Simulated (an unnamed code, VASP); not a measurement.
One calculation of LaH3O3, two programs

```
CELL_PARAMETERS angstrom
6.61684 0.00000 0.00000
0.00000 3.83223 0.00000
-3.26487 0.00000 5.81018
ATOMIC_POSITIONS crystal
La 0.33371 0.00000 0.66437
La 0.66089 0.50000 0.32439
H 0.86183 0.00000 0.14303
H 0.85739 0.00000 0.69293
H 0.28125 0.00000 0.13828
H 0.13360 0.50000 0.85131
H 0.14177 0.50000 0.28507
H 0.72061 0.50000 0.85912
O 0.91147 0.00000 0.30691
O 0.69057 0.00000 0.59286
O 0.39210 0.00000 0.08166
O 0.08815 0.50000 0.68855
O 0.30773 0.50000 0.39427
O 0.60387 0.50000 0.90822
```

Alike in both runs: task electric field gradients; functional r2SCAN; k mesh 4 × 6 × 4; occupations fermi-dirac, width 0.02 eV; no spin polarisation.

```csv
,VASP,unnamed code
version,VASP 6.6.1,unnamed code
potentials or method,"VASP PAW PBE potentials, release 64 (La, H, O)","plane-wave PAW, scalar-relativistic"
plane-wave cutoff (eV),520,500
valence electrons in the cell,64,64
```

|  | VASP | unnamed code | unnamed code less VASP |
| --- | --- | --- | --- |
| gap on the k mesh at the Fermi level (eV) | 4.28 | 4.32 | +0.047 |
| pressure (GPa) | -2.8 | -2.7 | +0.11 |
| traceless stress, the component that is largest in VASP (GPa) | 0.82 | 1.23 | +0.403 |
| rms of the force components (eV/Å) | 0.176 | 0.261 | +0.0856 |
| size of Vzz on the site where it differs most (V/Å²) | 127.2 | 129.3 | +2.14 |

VASP's potentials were made for PBE, not for r2SCAN. Atom by atom the forces differ by 0.093 eV/Å (rms over components).

Spin-orbit coupling is off throughout.

Run times:

|  | VASP | unnamed code |
| --- | --- | --- |
| wall time | not given | 87 s |
| run on | 1 core | 1 thread |
| processor | Intel Xeon 6975P-C (Granite Rapids) | Arm Neoverse V1 |
| launch command | `mpirun -np 1 vasp_std > vasp.out` | `dft run input.yaml --threads 1 --pin off --max-ram 2560MiB --backend cpu --events-out ev --progress --plain --runs-dir out` |

Each run was timed once on a host shared with other jobs, which can slow it. A run may also have computed things that aren't shown. The unnamed code was a development build. These times show the scale of the cost.
